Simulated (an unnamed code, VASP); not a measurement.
# LuSiN2: VASP beside the unnamed code

INCAR

```
SYSTEM = LuSiN2
  PREC = Accurate
  ENCUT = 600
  EDIFF = 1E-6
  ISMEAR = 0
  SIGMA = 0.1
  LREAL = .FALSE.
  LASPH = .TRUE.
  NELM = 80
  ALGO = Normal
  ISIF = 3
  LWAVE = .FALSE.
  LCHARG = .FALSE.
  GGA = PE
  IBRION = 2
  NSW = 100
  EDIFFG = -0.01
```

KPOINTS

```
regular mesh
0
G
  18 18 8
  0 0 0
```

POSCAR

```
LuSiN2
1.0
    2.9302847119      0.0000000000      0.0000000000
   -1.4651423560      2.5377010008      0.0000000000
    0.0000000000      0.0000000000      5.5370440313
Lu Si N
1 1 2
Direct
    0.0000000000      0.0000000000      0.5000000000
    0.0000000000      0.0000000000      0.0000000000
    0.6666666667      0.3333333333      0.1838068044
    0.3333333333      0.6666666667      0.8161931956
```

Input for the unnamed code:

```yaml
crystal:
  lattice:
    - [2.9302847119, 0.0, 0.0]
    - [-1.465142356, 2.5377010008, 0.0]
    - [0.0, 0.0, 5.5370440313]
  atoms:
    - { symbol: Lu, position: [0.0, 0.0, 0.5] }
    - { symbol: Si, position: [0.0, 0.0, 0.0] }
    - { symbol: "N", position: [0.6666666667, 0.3333333333, 0.1838068044] }
    - { symbol: "N", position: [0.3333333333, 0.6666666667, 0.8161931956] }
basis:
  ecutwfc: 420
kpoints:
  mp_grid: { grid: [18, 18, 8] }
hamiltonian:
  xc: pbe
scf:
  occupations: { method: gaussian, width: 0.1 }
output:
  forces: true
  stress: true
  eigenvalues: true
  write_density: true
  write_potential: true
  elf: true
  volumetric_format: npy
relax:
  adjacent_minimum: "off"
  f_tol: 0.01
  max_steps: 80
  cell: { stress_tol: 0.05 }
```

Change from the starting cell: species swapped into the CoNiAs2 type (P-3m1, No. 164).

Alike in both runs: task relaxation of cell and atoms; functional PBE; k mesh 18 × 18 × 8; occupations gaussian, width 0.1 eV; no spin polarisation.

|  | VASP | unnamed code |
| --- | --- | --- |
| version | VASP 6.6.1 | unnamed code |
| potentials or method | VASP PAW PBE potentials, release 64 (Lu, Si, N) | scalar-relativistic, plane waves, PAW |
| plane-wave cutoff (eV) | 600 | 420 |
| valence electrons in the cell | 39 | 39 |

The unnamed code gave:

```
gap on the k mesh at the Fermi level, each at its own relaxed structure (eV)  : none
relaxed volume (Å³/atom)                                                      : 10.28
relaxed length of the cell vector where the two differ most in proportion (Å) : 5.525
```

**Question.** Which values does VASP return?

**Answer.** gap on the k mesh at the Fermi level, each at its own relaxed structure (eV): none; relaxed volume (Å³/atom): 10.32; relaxed length of the cell vector where the two differ most in proportion (Å): 5.532.

A gap of «none» marks a metal or a gap that the smearing closes.

Neither program's run includes spin-orbit coupling.

Run times:

|  | VASP | unnamed code |
| --- | --- | --- |
| wall time | not given | 39 s |
| run on | 1 core | 1 thread |
| processor | Intel Xeon 6975P-C (Granite Rapids) | Intel Xeon 6975P-C (Granite Rapids) |
| launch command | `mpirun -np 1 vasp_std > vasp.out` | `dft run input.yaml --threads 1 --pin off --max-ram 2560MiB --backend cpu --events-out ev --progress --plain --runs-dir out` |

Each run was timed once on a host shared with other jobs, which can slow it. The unnamed code's time covers its whole relaxation, of 4 steps. The unnamed code was a development build. These times show the scale of the cost.
